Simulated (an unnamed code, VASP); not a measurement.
# Two plane-wave programs on CsPbBr3

The input INCAR:

```
  PREC = Accurate
  ENCUT = 600
  EDIFF = 1E-7
  ISMEAR = -1
  SIGMA = 0.05
  LREAL = F
  LASPH = T
  NELM = 80
  ALGO = Normal
  ISIF = 3
  LWAVE = F
  LCHARG = F
  GGA = PE
  IBRION = 2
  NSW = 60
  EDIFFG = -0.01
```

The input KPOINTS:

```
Automatic mesh
0
Gamma
  5 5 5
```

The input POSCAR:

```
CsPbBr3
1.0
    5.8700000000      0.0000000000      0.0000000000
    0.0000000000      5.8700000000      0.0000000000
    0.0000000000      0.0000000000      5.8700000000
Pb Cs Br
1 1 3
Direct
    0.5000000000      0.5000000000      0.5000000000
    0.0000000000      0.0000000000      0.0000000000
    0.5000000000      0.5000000000      0.0000000000
    0.5000000000      0.0000000000      0.5000000000
    0.0000000000      0.5000000000      0.5000000000
```

input.yaml

```yaml
crystal:
  lattice:
    - [5.87, 0.0, 0.0]
    - [0.0, 5.87, 0.0]
    - [0.0, 0.0, 5.87]
  atoms:
    - { symbol: Pb, position: [0.5, 0.5, 0.5] }
    - { symbol: Cs, position: [0.0, 0.0, 0.0] }
    - { symbol: Br, position: [0.5, 0.5, 0.0] }
    - { symbol: Br, position: [0.5, 0.0, 0.5] }
    - { symbol: Br, position: [0.0, 0.5, 0.5] }
hamiltonian:
  xc: pbe
  pseudopotentials: { kind: paw }
kpoints:
  mp_grid: { grid: [5, 5, 5] }
scf:
  occupations: { method: fermi_dirac, width: 0.05 }
output:
  forces: true
  stress: true
  eigenvalues: true
  write_density: true
  write_potential: true
  elf: true
  volumetric_format: npy
relax:
  f_tol: 0.01
  max_steps: 40
  cell: { stress_tol: 0.05 }
```

Alike in both runs: task relaxation of cell and atoms; functional PBE; k mesh 5 × 5 × 5; occupations fermi-dirac, width 0.05 eV; no spin polarisation.

|  | VASP | unnamed code |
| --- | --- | --- |
| version | VASP 6.6.1 | unnamed code |
| potentials or method | VASP PAW PBE potentials, release 64 (Pb_d, Cs_sv, Br) | unnamed-code PAW |
| plane-wave cutoff (eV) | 600 | 420 |
| valence electrons in the cell | 44 | 44 |

|  | VASP | unnamed code | unnamed code less VASP |
| --- | --- | --- | --- |
| gap on the k mesh at the Fermi level, each at its own relaxed structure (eV) | 2.75 | 2.74 | -0.005 |
| relaxed volume (Å³/atom) | 43.20 | 43.17 | -0.031 |
| relaxed length of the cell vector where the two differ most in proportion (Å) | 6.000 | 5.999 | -0.0014 |

Spin-orbit coupling is off throughout. Noted on the unnamed code's run: odd divisions of the mesh miss points on the zone boundary, where band edges often lie, so the gap on the mesh can be too wide; the plane-wave basis is chosen anew once the cell has moved, so the energies of steps on either side of that aren't comparable.

Run times:

- unnamed code: 26 s of wall time on 2 threads of an Intel Xeon at 2.5 GHz (Skylake/Cascade Lake), started by `dft run input.yaml --threads 2 --pin off --max-ram 5632MiB --backend cpu --events-out ev --progress --plain --runs-dir out`.

Each time is that of a single run on a shared host, so it is rough. The unnamed code's time covers its whole relaxation, of 5 steps. The unnamed code was a development build. These times show the scale of the cost.
